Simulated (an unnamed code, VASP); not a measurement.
# MoP3: VASP beside the unnamed code

```
Mo P
1.0
     4.38916    0.00000    0.00000
    -2.19458    3.80113    0.00000
     0.00000    0.00000    4.68419
Mo P
1 3
Cartesian
  0.0000 0.0000 0.0000
  0.0000 0.0000 2.3421
  0.0000 2.5341 0.0000
  2.1946 1.2670 0.0000
```

Alike in both runs: functional PBE; k mesh 6 × 6 × 4; occupations gaussian, width 0.1 eV; no spin polarisation.

The unnamed code relaxed the structure, and its values are those at the end. VASP's run is a single point on that final structure, the one shown.

|  | VASP | unnamed code |
| --- | --- | --- |
| version | VASP 6.6.1 | unnamed code |
| potentials or method | VASP PAW PBE potentials, release 64 (Mo_sv, P) | scalar-relativistic, plane waves, PAW |
| plane-wave cutoff (eV) | 500 | 420 |
| valence electrons in the cell | 29 | 29 |

```csv
,VASP,unnamed code,unnamed code less VASP
gap on the k mesh at the Fermi level (eV),none,none,-
pressure (GPa),0.2,0.2,+0.01
```

A gap of «none» marks a metal or a gap that the smearing closes.

Cost of the runs:

- unnamed code: 4.5 s of wall time on 1 thread of an Intel Xeon 6975P-C (Granite Rapids), started by `dft run input.yaml --threads 1 --pin off --max-ram 2560MiB --backend cpu --events-out ev --progress --plain --runs-dir out`.

Each time is that of a single run on a host shared with other jobs, which can slow it. The unnamed code's time covers its whole relaxation, of 4 steps. The unnamed code was a development build. These times show the scale of the cost.
